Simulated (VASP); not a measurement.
Here is a VASP 6.6.1 calculation.

The input POSCAR:

```
CsH
1.0
    0.0000000000      3.4951746170      3.4951746170
    3.4951746170      0.0000000000      3.4951746170
    3.4951746170      3.4951746170      0.0000000000
Cs H
1 1
Direct
    0.0000000000      0.0000000000      0.0000000000
    0.2500000000      0.2500000000      0.2500000000
```

File INCAR.step1:

```
SYSTEM = CsH
ALGO = Normal
EDIFF = 1E-4
ENCUT = 520
GGA = PE
ISMEAR = 0
LASPH = .TRUE.
LCHARG = .FALSE.
LREAL = .FALSE.
LWAVE = .TRUE.
NBANDS = 12
NELM = 100
PREC = Accurate
SIGMA = 0.01
```

Contents of INCAR.step2:

```
SYSTEM = CsH
ALGO = Normal
EDIFF = 1E-6
ENCUT = 520
ISIF = 2
ISMEAR = 0
ISTART = 1
LASPH = .TRUE.
LCHARG = .FALSE.
LMIXTAU = .TRUE.
LREAL = .FALSE.
LWAVE = .FALSE.
METAGGA = R2SCAN
NBANDS = 12
NELM = 100
PREC = Accurate
SIGMA = 0.01
```

Contents of KPOINTS:

```
k-points
0
G
  6 6 6
  0 0 0
```

Potentials or basis: VASP PAW PBE potentials, release 64 (Cs_sv, H).

Run with:

```console
$ cat potpaw_PBE.64/Cs_sv/POTCAR potpaw_PBE.64/H/POTCAR > POTCAR
$ cp INCAR.step1 INCAR
$ mpirun -np 1 vasp_std > vasp.out
$ cp INCAR.step2 INCAR
$ mpirun -np 1 vasp_std > vasp.out
```

Problem. What does it give for the band gap on the k mesh?

Solution. 3.15 eV (least direct gap 3.18 eV).

Problem. Estimate the pressure.

Solution. 0.0 GPa.

Caveat: the structure was generated, so it needn't be the stable form of CsH; the PAW data sets were made with another functional, which shifts forces and pressure a little; spin-orbit coupling is left out, which moves the levels of the heavy elements. A k mesh can miss the band edges.

Timing: the r2SCAN single point behind this (2 atoms in its input) took 33 s (wall time) on one MPI rank of Intel Xeon 6975P-C (Granite Rapids). The host was shared with other jobs.
